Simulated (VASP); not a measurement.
Write the native input for VASP 6.6.1 that does the following.

* Task: single point
* Functional: LDA
* Potentials or basis: VASP PAW LDA potentials, release 64 (Hf_pv, Mg, O)
* Cutoff: 520 eV
* k mesh: 1 × 1 × 1, shifted
* Occupations: fermi-dirac, width 0.01 eV
* Spin: no spin polarisation
* Dipole correction: no
* Further INCAR settings: ALGO = Normal; EDIFF = 1e-06; NBANDS = 98

The structure of Hf7MgO15 (a cell with a defect) lies in POSCAR:

```
Hf7MgO15
1.0
   -3.6047748000      3.6047748000      5.2647067900
    3.6047748000     -3.6047748000      5.2647067900
    3.6047748000      3.6047748000     -5.2647067900
Hf Mg O
7 1 15
Direct
    0.0427859900      0.0109837600      0.5199326200
   -0.0022091800      0.4852800700     -0.0307483600
    0.5120512900     -0.0296511200     -0.0393316700
   -0.0103542900      0.0267412900     -0.0113187000
    0.0362096500      0.5579028300      0.5429718300
    0.5021013700      0.0364913700      0.5102757100
    0.5080657600      0.5190666300      0.0125811900
    0.5319888900      0.5065217400      0.5362533000
    0.1404268000      0.4011667100      0.7542104500
    0.1769369500      0.8072839700      0.2961802800
    0.6303597600      0.8972788600      0.7331340400
    0.3951517300      0.1490246000      0.7712596400
    0.4765109100      0.4511412900      0.2219140600
    0.8626374700      0.0688841300      0.2306655000
    0.8919864600      0.6461435200      0.7593094800
    0.0147095400      0.3698843800      0.1898187700
    0.1698614600      0.9138322800      0.8024641200
    0.6622395100      0.4026921300      0.7978858500
    0.5161376600      0.8576117400      0.1884362500
    0.3148452800      0.1661229400      0.3136691700
    0.3753451600      0.6292060000      0.7092937100
    0.8826179000      0.1188284900      0.7094812800
    0.8490142000      0.6863886000      0.3257291300
```

The input as run:

INCAR

```
PREC = Accurate
ENCUT = 520
EDIFF = 1E-6
ISMEAR = -1
SIGMA = 0.01
LREAL = F
LASPH = T
NELM = 120
ALGO = Normal
ISIF = 2
LWAVE = F
LCHARG = T
GGA = CA
LELF = T
LVHAR = T
NBANDS = 98
GGA_COMPAT = F
```

KPOINTS

```
Automatic mesh
0
Gamma
  1 1 1
  0.25 0.25 0.25
```

Potentials or basis: VASP PAW LDA potentials, release 64 (Hf_pv, Mg, O).

The run is started by

```sh
$ cat potpaw_LDA.64/Hf_pv/POTCAR potpaw_LDA.64/Mg/POTCAR potpaw_LDA.64/O/POTCAR > POTCAR
$ mpirun -np 1 vasp_std > vasp.out
```

Results of the run:

The pressure is -15.1 GPa. The largest force is 0.552 eV/Å.

Caveat: the k points lie up to 1.06 Å⁻¹ apart, too coarse for converged energies, forces and pressures.

Wall time 75 s on 1 thread of Intel(R) Xeon(R) Processor (Emerald Rapids) (shared host), peak memory 0.33 GiB.
